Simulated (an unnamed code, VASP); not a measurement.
One calculation of Si5Br, two programs

```
CELL_PARAMETERS angstrom
7.68407 0.00000 0.00000
0.00000 3.84203 0.00000
0.00000 0.00000 30.41028
ATOMIC_POSITIONS crystal
Si 0.90630 0.00000 0.29899
Si 0.59370 0.00000 0.29899
Si 0.50000 0.50000 0.34366
Si 0.00000 0.50000 0.34366
Si 0.25000 0.50000 0.38833
Si 0.75000 0.50000 0.38833
Si 0.75000 0.00000 0.43300
Si 0.25000 0.00000 0.43300
Si 0.50000 0.00000 0.47767
Si 0.00000 0.00000 0.47767
Si 0.00000 0.50000 0.52233
Si 0.50000 0.50000 0.52233
Si 0.75000 0.50000 0.56700
Si 0.25000 0.50000 0.56700
Si 0.25000 0.00000 0.61167
Si 0.75000 0.00000 0.61167
Si 0.00000 0.00000 0.65634
Si 0.50000 0.00000 0.65634
Si 0.40630 0.50000 0.70101
Si 0.09370 0.50000 0.70101
Br 0.51464 0.50000 0.76981
Br 0.98536 0.50000 0.76981
Br 0.01464 0.00000 0.23019
Br 0.48536 0.00000 0.23019
```

Alike in both runs: task relaxation of the atoms; functional PBEsol; k mesh 3 × 5 × 1; occupations gaussian, width 0.03 eV; no spin polarisation.

|  | VASP | unnamed code |
| --- | --- | --- |
| version | VASP 6.6.1 | unnamed code |
| potentials or method | VASP PAW PBE potentials, release 64 (Si, Br) | scalar-relativistic, plane waves, PAW |
| plane-wave cutoff (eV) | 520 | 420 |
| valence electrons in the cell | 108 | 108 |

VASP gave:

```
gap on the k mesh at the Fermi level, each at its own relaxed structure (eV) : 0.77
```

**Question.** What did the unnamed code give for the same quantities?

**Answer.** gap on the k mesh at the Fermi level, each at its own relaxed structure (eV): 0.75.

VASP's potentials were made for PBE, not for PBEsol, and the unnamed code warns of the same on its side.

How long it took:

- unnamed code: 28 s of wall time on 4 threads of an Intel Xeon Platinum 8488C (Sapphire Rapids), started by `dft run input.yaml --threads 4 --pin off --max-ram 10240MiB --backend cpu --events-out ev --progress --plain --runs-dir out`.

Each time is that of a single run on a host shared with other jobs, which can slow it. The unnamed code's time covers its whole relaxation, of 3 steps. The unnamed code was a development build.
